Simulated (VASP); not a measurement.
A run of VASP 6.6.1:

File INCAR:

```
SYSTEM = Ti
PREC     = Accurate       ! precision mode
ENCUT    = 400            ! plane-wave cutoff, eV
EDIFF    = 1E-6           ! SCF threshold, eV
ISMEAR   = -1             ! smearing method
SIGMA    = 0.1            ! smearing width, eV
LREAL    = .False.        ! projectors in reciprocal space
LASPH    = .True.         ! aspherical terms in the spheres
NELM     = 200            ! most SCF steps
ALGO     = Normal         ! electronic algorithm
ISIF     = 2              ! what is computed and relaxed
LWAVE    = .False.        ! write WAVECAR
LCHARG   = .False.        ! write CHGCAR
ISPIN    = 2              ! spin polarisation
MAGMOM   = 3.6            ! initial moments
LORBIT   = 11             ! projections on sites
LMAXMIX  = 4              ! l up to which the mixer works
GGA      = PE             ! functional
NBANDS   = 16             ! bands
GGA_COMPAT= .False.
```

Contents of KPOINTS:

```
regular mesh
0
Gamma
  1 1 1
  0 0 0
```

POSCAR

```
Ti
1.0
    8.5000000000      0.0000000000      0.0000000000
    0.0000000000      8.5000000000      0.0000000000
    0.0000000000      0.0000000000      8.5000000000
Ti
1
Direct
    0.0000000000      0.0000000000      0.0000000000
```

Potentials or basis: VASP PAW PBE potentials, release 64 (Ti_sv).

Run with:

```bash
$ cat potpaw_PBE.64/Ti_sv/POTCAR > POTCAR
$ mpirun -np 1 vasp_gam > vasp.out
```

Hardware: 1 thread of AMD EPYC 7R13 Processor (Zen 3), with other jobs on the host.

Question: Estimate the wall time of this run.

Answer: Wall time 34 s on 1 thread of AMD EPYC 7R13 Processor (Zen 3) (shared host), peak memory 0.47 GiB. Counts: scf iterations 24, k points 1.
